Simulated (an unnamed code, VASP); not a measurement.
# One calculation of Zr6GeRu, two programs

INCAR

```
SYSTEM = Zr6GeRu
  PREC = Accurate
  ENCUT = 620
  EDIFF = 1E-7
  ISMEAR = 0
  SIGMA = 0.2
  LREAL = .FALSE.
  LASPH = .TRUE.
  NELM = 300
  ALGO = All
  ISIF = 3
  LWAVE = .FALSE.
  LCHARG = .FALSE.
  GGA = PE
  IBRION = 2
  NSW = 36
  EDIFFG = -0.08
  GGA_COMPAT = .FALSE.
  NELMIN = 4
  ISEARCH = 1
  KPAR = 4
```

Contents of KPOINTS:

```
regular mesh
0
G
  4 4 4
  0 0 0
```

The input POSCAR:

```
Zr6GeRu
1.0
    0.0000000000      4.0413701100      4.0413701100
    4.0413701100      0.0000000000      4.0413701100
    4.0413701100      4.0413701100      0.0000000000
Zr Ge Ru
6 1 1
Direct
    0.5000000000      0.0000000000      0.0000000000
    0.0000000000      0.5000000000      0.5000000000
    0.0000000000      0.5000000000      0.0000000000
    0.5000000000      0.0000000000      0.5000000000
    0.0000000000      0.0000000000      0.5000000000
    0.5000000000      0.5000000000      0.0000000000
    0.0000000000      0.0000000000      0.0000000000
    0.5000000000      0.5000000000      0.5000000000
```

Input for the unnamed code:

```yaml
crystal:
  lattice:
    - [0.0, 4.04137011, 4.04137011]
    - [4.04137011, 0.0, 4.04137011]
    - [4.04137011, 4.04137011, 0.0]
  atoms:
    - { symbol: Zr, position: [0.5, 0.0, 0.0] }
    - { symbol: Zr, position: [0.0, 0.5, 0.5] }
    - { symbol: Zr, position: [0.0, 0.5, 0.0] }
    - { symbol: Zr, position: [0.5, 0.0, 0.5] }
    - { symbol: Zr, position: [0.0, 0.0, 0.5] }
    - { symbol: Zr, position: [0.5, 0.5, 0.0] }
    - { symbol: Ge, position: [0.0, 0.0, 0.0] }
    - { symbol: Ru, position: [0.5, 0.5, 0.5] }
basis:
  ecutwfc: 420
kpoints:
  mp_grid: { grid: [4, 4, 4] }
hamiltonian:
  xc: pbe
scf:
  occupations: { method: gaussian, width: 0.2 }
  lower_state_search: "off"
output:
  forces: true
  stress: true
  eigenvalues: true
relax:
  adjacent_minimum: "off"
  f_tol: 0.08
  max_steps: 16
  cell: { stress_tol: 0.8 }
```

Change from the starting cell: species swapped into the MnCuPt6 type (Fm-3m, No. 225).

Alike in both runs: task relaxation of cell and atoms; functional PBE; k mesh 4 × 4 × 4; occupations gaussian, width 0.2 eV; no spin polarisation.

|  | VASP | unnamed code |
| --- | --- | --- |
| version | VASP 6.6.1 | unnamed code |
| potentials or method | VASP PAW PBE potentials, release 64 (Zr_sv, Ge_d, Ru_pv) | scalar-relativistic, plane waves, PAW |
| plane-wave cutoff (eV) | 620 | 420 |
| valence electrons in the cell | 100 | 102 |

|  | VASP | unnamed code | unnamed code less VASP |
| --- | --- | --- | --- |
| gap on the k mesh at the Fermi level, each at its own relaxed structure (eV) | none | none | - |
| relaxed volume (Å³/atom) | 20.43 | 20.34 | -0.096 |
| relaxed length of the cell vector where the two differ most in proportion (Å) | 6.137 | 6.128 | -0.0097 |

A gap of «none» marks a metal or a gap that the smearing closes. VASP's potentials hold 100 valence electrons a cell and the unnamed code's 102, so a difference there can come from the potentials and not from the codes.

Noted on VASP's run: the volume moved by over 15 %.

Run times:

|  | unnamed code | VASP |
| --- | --- | --- |
| wall time | 28 s | not given |
| run on | 1 thread | 4 cores (one MPI rank each) |
| processor | Intel Xeon at 2.7 GHz | Intel Xeon 6975P-C (Granite Rapids) |
| launch command | `dft run input.yaml --threads 1 --pin off --max-ram 2560MiB --backend cpu --events-out ev --progress --plain --runs-dir out` | `mpirun -np 4 vasp_std > vasp.out` |

Each run was timed once on a shared host, so it is rough. The unnamed code's time covers its whole relaxation, of 5 steps. The unnamed code was a development build.
